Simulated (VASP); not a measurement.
Crystal: AgRh.

```
CELL_PARAMETERS angstrom
2.77759 -0.05555 0.00000
-1.43690 2.43324 0.00000
0.00000 0.00000 4.80860
ATOMIC_POSITIONS crystal
Ag 0.00000 0.00000 0.50000
Rh 0.66667 0.33333 0.00000
```

Base run:

- Program: VASP 6.6.1
- Functional: PBE
- Potentials or basis: VASP PAW PBE potentials, release 64 (Ag, Rh_pv)
- Cutoff: 500 eV
- k mesh: 9 × 9 × 5
- Occupations: fermi-dirac, width 0.05 eV
- Spin: no spin polarisation

Its results: band gap on the k mesh zero (bands 13 and 14 overlap by 1.17 eV); pressure -2.0 GPa; largest force 0.042 eV/Å.

The run is repeated on the same cell with these changes: functional from PBE to PBEsol. What comes out?

Band gap on the k mesh zero (bands 13 and 14 overlap by 1.17 eV); pressure -10.4 GPa; largest force 0.036 eV/Å.

PBEsol binds more tightly than PBE, so the same cell stands under less pressure.

Caveats: the cell stands under tension (at least some runs); the PAW data sets were made with another functional, which shifts forces and pressure a little (at least some runs).

Wall time of the runs with 2 atoms in the input: PBE single point, 46 s; PBEsol single point, 60 s. They ran on one MPI rank of Intel Xeon 8481C. Launch command: `mpirun -np 1 vasp_std > vasp.out`. The times give a sense of scale, and aren't a controlled comparison. The hosts were shared with other jobs.
